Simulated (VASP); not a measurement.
# Cr (Fd-3m) in VASP: further runs

The runs below take Cr through single point, relaxation of cell and atoms, with RPBE.

Program: VASP 6.6.1. These are calculated values, not measurements. Logs are shortened: lines on timing, memory, paths and dates and some standing lists are left out, and cuts for length are marked.

**1. The cell of the first run**

It takes space group Fd-3m (No. 227, cubic). Conventional cell: a = 5.828 Å, b = 5.828 Å, c = 5.828 Å, α = 90.00°, β = 90.00°, γ = 90.00°. Within 3.3 Å of Cr (site symmetry -43m) lie 4 Cr at 2.52 Å.

This isn't the form of Cr at room conditions, which is bcc.

**2. Single point, RPBE, collinear spin, antiferromagnetic start (24.74 Å³/atom)**

INCAR reads:

```
SYSTEM = Cr
PREC = Accurate
ENCUT = 520
EDIFF = 1E-7
ISMEAR = -1
SIGMA = 0.05
LREAL = .False.
LASPH = .True.
NELM = 150
ALGO = Normal
ISIF = 2
LWAVE = .False.
LCHARG = .False.
ISPIN = 2
MAGMOM = 3.003 -3.003
LORBIT = 11
LMAXMIX = 4
GGA = RP
NBANDS = 23
```

KPOINTS reads:

```
Automatic mesh
0
Gamma
  11 11 11
  0 0 0
```

POSCAR reads:

```
Cr
1.0
    0.0000000000      2.9138393036      2.9138393036
    2.9138393036      0.0000000000      2.9138393036
    2.9138393036      2.9138393036      0.0000000000
Cr
2
Direct
    0.1250000000      0.1250000000      0.1250000000
    0.8750000000      0.8750000000      0.8750000000
```

Potentials or basis: VASP PAW PBE potentials, release 64 (Cr_pv).

On the command line:

```sh
> cat potpaw_PBE.64/Cr_pv/POTCAR > POTCAR
> mpirun -np 1 vasp_std > vasp.out
```

OUTCAR:

```text
SYSTEM = Cr
   PREC = Accurate
   ENCUT = 520
   EDIFF = 1E-7
   ISMEAR = -1
   LREAL = .False.
   LASPH = .True.
   NELM = 150
   ISIF = 2
   ISPIN = 2
   LORBIT = 11
   GGA = RP

 ion  position               nearest neighbor table
   1  0.125  0.125  0.125-   2 2.52   2 2.52   2 2.52   2 2.52
   2  0.875  0.875  0.875-   1 2.52   1 2.52   1 2.52   1 2.52

  LATTYP: Found a face centered cubic cell.
 ALAT       =     5.8276786072

  Lattice vectors:

 A1 = (   0.0000000000,   2.9138393036,   2.9138393036)
 A2 = (   2.9138393036,   0.0000000000,   2.9138393036)
 A3 = (   2.9138393036,   2.9138393036,   0.0000000000)

Analysis of symmetry for initial positions (statically):
=====================================================================
 Subroutine PRICEL returns:
 Original cell was already a primitive cell.

 Routine SETGRP: Setting up the symmetry group for a
 face centered cubic supercell.

 Subroutine GETGRP returns: Found 48 space group operations
 (whereof 12 operations were pure point group operations)
 out of a pool of 48 trial point group operations.

The static configuration has the point symmetry D_3d.
 The point group associated with its full space group is O_h .

Analysis of symmetry for dynamics (positions and initial velocities):
=====================================================================
 Subroutine PRICEL returns:
 Original cell was already a primitive cell.

 Routine SETGRP: Setting up the symmetry group for a
 face centered cubic supercell.

 Subroutine GETGRP returns: Found 48 space group operations
 (whereof 12 operations were pure point group operations)
 out of a pool of 48 trial point group operations.

The dynamic configuration has the point symmetry D_3d.
 The point group associated with its full space group is O_h .

Analysis of structural, dynamic, and magnetic symmetry:
=====================================================================
 Subroutine PRICEL returns:
 Original cell was already a primitive cell.

 Routine SETGRP: Setting up the symmetry group for a
 face centered cubic supercell.

 Subroutine GETGRP returns: Found 48 space group operations
 (whereof 12 operations were pure point group operations)
 out of a pool of 48 trial point group operations.

The overall configuration has the point symmetry D_3d.
 The point group associated with its full space group is O_h .

 Subroutine INISYM returns: Found 48 space group operations
 (whereof 12 operations are pure point group operations),
 and found     1 'primitive' translations

----------------------------------------------------------------------------------------

                                     Primitive cell

  volume of cell :      49.4797

  direct lattice vectors                    reciprocal lattice vectors
     0.000000000  2.913839304  2.913839304    -0.171594912  0.171594912  0.171594912
     2.913839304  0.000000000  2.913839304     0.171594912 -0.171594912  0.171594912
     2.913839304  2.913839304  0.000000000     0.171594912  0.171594912 -0.171594912

  length of vectors
     4.120791062  4.120791062  4.120791062     0.297211107  0.297211107  0.297211107

  position of ions in fractional coordinates (direct lattice)
     0.125000000  0.125000000  0.125000000
     0.875000000  0.875000000  0.875000000

  ion indices of the primitive-cell ions
   primitive index   ion index
                 1           1
                 2           2

----------------------------------------------------------------------------------------

 KPOINTS: Automatic mesh

Automatic generation of k-mesh.
 Grid dimensions read from file:
 generate k-points for:   11   11   11

 Generating k-lattice:

  Cartesian coordinates                     Fractional coordinates (reciprocal lattice)
    -0.015599537  0.015599537  0.015599537     0.090909091  0.000000000  0.000000000
     0.015599537 -0.015599537  0.015599537     0.000000000  0.090909091  0.000000000
     0.015599537  0.015599537 -0.015599537     0.000000000  0.000000000  0.090909091

  Length of vectors
     0.027019192  0.027019192  0.027019192

  Shift w.r.t. Gamma in fractional coordinates (k-lattice)
     0.000000000  0.000000000  0.000000000

 Subroutine IBZKPT returns following result:
 ===========================================

 Found     56 irreducible k-points:

 Following reciprocal coordinates:
            Coordinates               Weight
  0.000000  0.000000  0.000000      1.000000
  0.090909  0.000000  0.000000      8.000000
  0.181818  0.000000  0.000000      8.000000
  0.272727  0.000000  0.000000      8.000000
  0.363636  0.000000  0.000000      8.000000
  0.454545  0.000000  0.000000      8.000000
[... 16 lines left out ...]
 -0.272727  0.181818  0.000000     24.000000
 -0.181818  0.181818  0.000000     12.000000
 [... further k-points ...]
   k-points           NKPTS =     56   k-points in BZ     NKDIM =     56   number of bands    NBANDS=     23
[... 28 lines left out ...]
   NELECT =      24.0000    total number of electrons
   NUPDOWN=      -1.0000    fix difference up-down
   EMIN   =  10.00;   EMAX   =-10.00  energy-range for DOS
   EFERMI =   0.00;   METHOD = LEGACY
   ISMEAR =    -1;   SIGMA  =   0.05  broadening in eV -4-tet -1-fermi 0-gaus
   EFERMI_NEDOS =   21; number of points for ismear=-14 and -15
   IALGO  =     38    algorithm
   IMIX   =      4    mixing-type and parameters
     AMIX     =   0.40;   BMIX     =  1.00
     AMIX_MAG =   1.60;   BMIX_MAG =  1.00
  volume/ion in A,a.u.               =      24.74       166.95
  Fermi-wavevector in a.u.,A,eV,Ry     =   1.286282  2.430721 22.511143  1.654522
  Thomas-Fermi vector in A             =   2.418366
   LORBIT       =     11    0 simple, 1 ext, 2 COOP (PROOUT), +10 PAW based schemes
   GGA     = RP    functional components
   LHFCALC =     F    Hartree Fock is set to
   AEXX    =    0.0000 exact exchange contribution
   IVDW    =     0    specifies the selected vdW correction
   LEPSILON=     F    determine dielectric tensor
   LRPA    =     F    only Hartree local field effects (RPA)
 spin polarized calculation
  energy-cutoff  :      520.00
  volume of cell :       49.48
 maximum number of plane-waves:      1363
   NGX = 15   NGY = 15   NGZ = 15

 number of electron      24.0000010 magnetization      -0.0000000

 number of electron      24.0000010 magnetization       0.0000000

 Free energy of the ion-electron system (eV)
  ---------------------------------------------------
  ext. energy  EPLUGINS =         0.00000000
  ---------------------------------------------------
  free energy    TOTEN  =       -14.48996811 eV

  energy without entropy =      -14.48158287  energy(sigma->0) =      -14.48577549

 E-fermi :   3.1213     XC(G=0):  -9.1819

 val. band max:        3.0982145674   @ k =  -0.3636   0.4545   0.0909
 cond. band min:       3.1452431375   @ k =  -0.4545   0.4545   0.0000
 fundamental gap:      0.0470285701
 Fermi energy:         3.1212604678

 spin component 1

 k-point     1 :       0.0000    0.0000    0.0000
  band No.  band energies     occupation
      1     -40.0400      1.00000
      2     -40.0400      1.00000
      3     -40.0400      1.00000
      4     -36.5771      1.00000
      5     -36.5771      1.00000
      6     -36.5771      1.00000
[... 15 lines left out ...]
     22      14.0809      0.00000
     23      14.0809      0.00000
[... 575 lines left out ...]
      1     -40.0435      1.00000
      2     -40.0414      1.00000
      3     -40.0395      1.00000
      4     -36.5804      1.00000
      5     -36.5758      1.00000
      6     -36.5748      1.00000
[... 15 lines left out ...]
     22      13.2244      0.00000
     23      14.9377      0.00000

 [... further k-points ...]

 spin component 2

 k-point     1 :       0.0000    0.0000    0.0000
  band No.  band energies     occupation
      1     -40.0400      1.00000
      2     -40.0400      1.00000
      3     -40.0400      1.00000
      4     -36.5771      1.00000
      5     -36.5771      1.00000
      6     -36.5771      1.00000
[... 15 lines left out ...]
     22      14.0809      0.00000
     23      14.0809      0.00000
[... 575 lines left out ...]
      1     -40.0435      1.00000
      2     -40.0414      1.00000
      3     -40.0395      1.00000
      4     -36.5804      1.00000
      5     -36.5758      1.00000
      6     -36.5748      1.00000
[... 15 lines left out ...]
     22      13.2244      0.00000
     23      14.9377      0.00000

 [... further k-points ...]

------------------------ aborting loop because EDIFF is reached ----------------------------------------

  FORCE on cell =-STRESS in cart. coord.  units (eV):
  Direction    XX          YY          ZZ          XY          YZ          ZX
  --------------------------------------------------------------------------------------
  -------------------------------------------------------------------------------------
  Total       -0.6223679     -0.6223679     -0.6223679      0.0000000      0.0000000     -0.0000000
  in kB      -20.1525959    -20.1525959    -20.1525959      0.0000000      0.0000000     -0.0000000
  external PRESSURE =     -20.1525959 kB  Pullay stress =       0.0000000 kB

 VOLUME and BASIS-vectors are now :
 -----------------------------------------------------------------------------
  energy-cutoff  :      520.00
  volume of cell :       49.48
      direct lattice vectors                 reciprocal lattice vectors
     0.000000000  2.913839304  2.913839304    -0.171594912  0.171594912  0.171594912
     2.913839304  0.000000000  2.913839304     0.171594912 -0.171594912  0.171594912
     2.913839304  2.913839304  0.000000000     0.171594912  0.171594912 -0.171594912

 POSITION                                       TOTAL-FORCE (eV/Angst)
 -----------------------------------------------------------------------------------
      0.72846      0.72846      0.72846         0.000000      0.000000     -0.000000
      5.09922      5.09922      5.09922        -0.000000     -0.000000      0.000000
 -----------------------------------------------------------------------------------
    total drift:                                0.000000      0.000000     -0.000000

  FREE ENERGIE OF THE ION-ELECTRON SYSTEM (eV)
  ---------------------------------------------------
  free  energy   TOTEN  =       -14.4899681058 eV

  energy  without entropy=      -14.4815828749  energy(sigma->0) =      -14.48577549

 total charge

# of ion       s       p       d       tot
------------------------------------------
    1        0.377   6.086   4.223  10.686
    2        0.377   6.086   4.223  10.686
--------------------------------------------------
tot          0.754  12.171   8.446  21.371

 magnetization (x)

# of ion       s       p       d       tot
------------------------------------------
    1        0.071  -0.039   3.430   3.462
    2       -0.071   0.039  -3.430  -3.462
--------------------------------------------------
tot          0.000   0.000   0.000   0.000
```

It took 46 s on 1 thread of Intel Xeon 6975P-C (Granite Rapids), shared host; peak memory 0.25 GiB.

What came out:

* Free energy: -14.4900 eV
* Pressure: -2.0 GPa
* Band gap on the k mesh: zero (filled and empty bands overlap)
* Net moment: 0.00 μB per cell
* Site moments: Cr +3.46, -3.46 μB
* Valence electrons inside the program's atomic spheres: Cr 10.69

Caveat: an empty level that is flat over the whole mesh can mark a ghost state of the potentials, or a narrow d or f band; the antiferromagnetic order is the one typed at the start, and another may lie lower; the PAW data sets were made with another functional, which shifts forces and pressure a little.

**3. Relaxation of cell and atoms, RPBE, collinear spin, antiferromagnetic start**

This run uses another cell than the first one, of 16.19 Å³/atom.

INCAR reads:

```
  ALGO = Normal
  EDIFF = 1E-7
  EDIFFG = -0.01
  ENCUT = 600
  GGA = RP
  IBRION = 2
  ISIF = 3
  ISMEAR = -1
  ISPIN = 2
  LASPH = True
  LCHARG = False
  LMAXMIX = 4
  LORBIT = 11
  LREAL = False
  LWAVE = False
  MAGMOM = 1.5 -1.5
  NELM = 150
  NSW = 80
  PREC = Accurate
  SIGMA = 0.05
```

KPOINTS reads:

```
k-points
0
Gamma
  11 11 11
```

POSCAR reads:

```
Cr
1.0
    0.0000000000      2.5297724266      2.5297724266
    2.5297724266      0.0000000000      2.5297724266
    2.5297724266      2.5297724266      0.0000000000
Cr
2
Direct
    0.1250000000      0.1250000000      0.1250000000
    0.8750000000      0.8750000000      0.8750000000
```

Potentials or basis: VASP PAW PBE potentials, release 64 (Cr_pv).

On the command line:

```sh
> cat potpaw_PBE.64/Cr_pv/POTCAR > POTCAR
> mpirun -np 1 vasp_std > vasp.out
```

It took 3.1 min on 1 thread of Intel Xeon 6975P-C (Granite Rapids), shared host; peak memory 0.22 GiB.

The run converged. Its results:

```
Free energy                                           : -14.5189 eV
Relaxed volume                                        : 22.11 Å³/atom
Relaxed cell                                          : a = 3.969 Å, b = 3.969 Å, c = 3.969 Å, α = 60.00°, β = 60.00°, γ = 60.00°
Space group after relaxing (to 0.1 Å)                 : Fd-3m (No. 227)
Energy gained by relaxing                             : 222.3 meV/atom
Ionic steps                                           : 5
Pressure after relaxing                               : -0.1 GPa
Band gap on the k mesh                                : zero (filled and empty bands overlap)
Net moment                                            : 0.00 μB per cell
Site moments                                          : Cr +3.23, -3.23 μB
Valence electrons inside the program's atomic spheres : Cr 10.78
```

The path:
| step | energy change (eV) | largest force (eV/Å) | pressure (GPa) | volume (Å³) |
| --- | --- | --- | --- | --- |
| 1 | 0.0000 | 0.0000 | 16.35 | 32.38 |
| 2 | -0.4206 | 0.0000 | 2.46 | 40.76 |
| 3 | -0.4417 | 0.0000 | 0.78 | 42.90 |
| 4 | -0.4264 | 0.0000 | -1.65 | 47.41 |
| 5 | -0.4446 | 0.0000 | -0.07 | 44.22 |

Final structure:
```
Cr
1.0
     0.00000    2.80666    2.80666
     2.80666    0.00000    2.80666
     2.80666    2.80666    0.00000
Cr
2
Cartesian
  0.7017 0.7017 0.7017
  4.9117 4.9117 4.9117
```

Levels at points of the mesh, in eV from the Fermi level:
Spin up:
```tsv
k point	band 9	band 10	band 11	band 12	band 13	band 14	band 15	band 16
(0.00, 0.00, 0.00)	-0.92	-0.91	-0.91	-0.91	2.03	2.03	2.03	3.53
```
Spin down:
```csv
k point,band 10,band 11,band 12,band 13,band 14,band 15
"(0.00, 0.00, 0.00)",-0.91,-0.91,-0.91,2.03,2.03,2.03
```

Caveat: the volume moved by over 15 % at a fixed basis, so the end points are rough; the antiferromagnetic order is the one typed at the start, and another may lie lower; the PAW data sets were made with another functional, which shifts forces and pressure a little.

**4. Single point, RPBE, collinear spin, antiferromagnetic start**

This run uses another cell than the first one, of 22.09 Å³/atom.

INCAR reads:

```
SYSTEM = Cr
PREC = Accurate
ENCUT = 520
EDIFF = 1E-6
ISMEAR = -1
SIGMA = 0.05
LREAL = .False.
LASPH = .True.
NELM = 150
ALGO = Normal
ISIF = 2
LWAVE = .False.
LCHARG = .False.
ISPIN = 2
MAGMOM = 3.003 -3.003
LORBIT = 11
LMAXMIX = 4
GGA = RP
NBANDS = 23
```

KPOINTS reads:

```
regular mesh
0
Gamma
  16 16 16
  0 0 0
```

POSCAR reads:

```
Cr
1.0
    0.0000000000      2.8058185975      2.8058185975
    2.8058185975      0.0000000000      2.8058185975
    2.8058185975      2.8058185975      0.0000000000
Cr
2
Direct
    0.1250000000      0.1250000000      0.1250000000
    0.8750000000      0.8750000000      0.8750000000
```

On the command line:

```sh
> cat potpaw_PBE.64/Cr_pv/POTCAR > POTCAR
> mpirun -np 1 vasp_std > vasp.out
```

Run time: 2.2 min. Hardware: 1 thread of Intel Xeon 6975P-C (Granite Rapids), shared host; peak memory 0.32 GiB.

Results (log left out):

```yaml
Free_energy: -14.5232 eV
Pressure: 0.1 GPa
Band_gap_on_the_k_mesh: zero (filled and empty bands overlap)
Net_moment: 0.00 μB per cell
Site_moments: Cr +3.23, -3.23 μB
Valence_electrons_inside_the_program's_atomic_spheres: Cr 10.78
```

Levels at points of the mesh, in eV from the Fermi level:
Spin up:
| k point | band 10 | band 11 | band 12 | band 13 | band 14 | band 15 |
| --- | --- | --- | --- | --- | --- | --- |
| (0.00, 0.00, 0.00) | -0.91 | -0.91 | -0.91 | 2.02 | 2.02 | 2.02 |
| (0.50, 0.00, 0.00) | -0.97 | -0.67 | -0.67 | -0.21 | 2.39 | 2.39 |
| (0.50, 0.50, 0.00) | -0.65 | -0.31 | -0.19 | 0.05 | 2.82 | 3.25 |
Spin down:
| k point | band 10 | band 11 | band 12 | band 13 | band 14 | band 15 |
| --- | --- | --- | --- | --- | --- | --- |
| (0.00, 0.00, 0.00) | -0.91 | -0.91 | -0.91 | 2.02 | 2.02 | 2.02 |
| (0.50, 0.00, 0.00) | -0.97 | -0.67 | -0.67 | -0.21 | 2.39 | 2.39 |
| (0.50, 0.50, 0.00) | -0.65 | -0.31 | -0.19 | 0.05 | 2.82 | 3.25 |

Caveat: an empty level that is flat over the whole mesh can mark a ghost state of the potentials, or a narrow d or f band; the antiferromagnetic order is the one typed at the start, and another may lie lower; the PAW data sets were made with another functional, which shifts forces and pressure a little.

**5. Single point, RPBE (15.75 Å³/atom)**

This run uses another cell than the first one, of 15.75 Å³/atom.

INCAR reads:

```
PREC = Accurate ; ENCUT = 500
EDIFF = 1E-6 ; ISMEAR = -1
SIGMA = 0.1 ; LREAL = F
LASPH = T ; NELM = 120
ALGO = Normal ; ISIF = 2
LWAVE = F ; LCHARG = F
GGA = RP ; NBANDS = 19
GGA_COMPAT = F
```

KPOINTS reads:

```
regular mesh
0
Gamma
  12 12 12
```

POSCAR reads:

```
Cr
1.0
    0.0000000000      2.5065008843      2.5065008843
    2.5065008843      0.0000000000      2.5065008843
    2.5065008843      2.5065008843      0.0000000000
Cr
2
Direct
    0.1250000000      0.1250000000      0.1250000000
    0.8750000000      0.8750000000      0.8750000000
```

On the command line:

```sh
> cat potpaw_PBE.64/Cr_pv/POTCAR > POTCAR
> mpirun -np 1 vasp_std > vasp.out
```

It took 76 s on 1 thread of Intel Xeon 8481C, shared host; peak memory 0.17 GiB.

It converged, with:

```yaml
Free_energy: -13.7287 eV
Pressure: 9.4 GPa
Band_gap_on_the_k_mesh: zero (bands 12 and 13 overlap by 0.55 eV)
```

Levels at points of the mesh, in eV from the Fermi level:
```tsv
k point	band 9	band 10	band 11	band 12	band 13	band 14	band 15	band 16
(0.00, 0.00, 0.00)	-1.66	-1.13	-1.13	-1.13	1.12	1.12	1.12	3.31
(0.50, 0.00, 0.00)	-1.56	-1.56	-1.16	-1.16	0.01	1.92	1.92	2.91
(0.50, 0.50, 0.00)	-1.07	-1.07	0.00	0.00	0.77	0.77	3.15	3.15
```

Caveat: the cell stands under pressure; the PAW data sets were made with another functional, which shifts forces and pressure a little; the run has no spin polarisation. Spin polarisation is off, so any magnetic state and its effect on volume and gap are missing.

**6. Summary**

| task | spin | cell | k mesh | cutoff (eV) | smearing | gap on the mesh (eV) | pressure (GPa) | moment (μB) |
| --- | --- | --- | --- | --- | --- | --- | --- | --- |
| single point | collinear, antiferromagnetic start | a = 4.121 Å, angles 60.0°, 2 atoms | 11 × 11 × 11 | 520 | fermi-dirac 0.05 eV | none | -2.0 | 0.00 |
| relaxation of cell and atoms | collinear, antiferromagnetic start | relaxed from a = 3.578 Å, angles 60.0°, 2 atoms | 11 × 11 × 11 | 600 | fermi-dirac 0.05 eV | none | -0.1 | 0.00 |
| single point | collinear, antiferromagnetic start | a = 3.968 Å, angles 60.0°, 2 atoms | 16 × 16 × 16 | 520 | fermi-dirac 0.05 eV | none | 0.1 | 0.00 |
| single point | off | a = 3.545 Å, angles 60.0°, 2 atoms | 12 × 12 × 12 | 500 | fermi-dirac 0.1 eV | none | 9.4 | - |

Alike in all rows: level RPBE; potentials or basis VASP PAW PBE potentials, release 64 (Cr_pv).

Caveats: the PAW data sets were made with another functional, which shifts forces and pressure a little; the antiferromagnetic order is the one typed at the start, and another may lie lower (at least some runs); an empty level that is flat over the whole mesh can mark a ghost state of the potentials, or a narrow d or f band (at least some runs); the volume moved by over 15 % at a fixed basis, so the end points are rough (at least some runs); the cell stands under pressure (at least some runs).

Absolute energies hang on the potentials; compare differences alone.

The gap in the log of VASP goes by the Fermi energy; the results here count the filled bands.